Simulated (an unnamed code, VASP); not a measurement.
**Two plane-wave programs on Ba**

```
Ba
1.0
    -2.50000    2.50000    2.50000
     2.50000   -2.50000    2.50000
     2.50000    2.50000   -2.50000
Ba
1
Direct
  0.00000 0.00000 0.00000
```

Alike in both runs: task single point; functional LDA; k mesh 14 × 14 × 14; occupations gaussian, width 0.15 eV; no spin polarisation.

|  | VASP | unnamed code |
| --- | --- | --- |
| version | VASP 6.6.1 | unnamed code |
| potentials or method | VASP PAW LDA potentials, release 64 (Ba_sv) | scalar-relativistic, plane waves, PAW |
| plane-wave cutoff (eV) | 520 | 420 |
| valence electrons in the cell | 10 | 10 |

```tsv
	VASP	unnamed code	unnamed code less VASP
gap on the k mesh at the Fermi level (eV)	none	none	-
pressure (GPa)	-1.2	-1.2	-0.04
```

LDA's correlation is that of Perdew and Zunger in VASP and of Perdew and Wang (1992) in the unnamed code. A gap of «none» marks a metal or a gap that the smearing closes.

Spin-orbit coupling is off throughout.
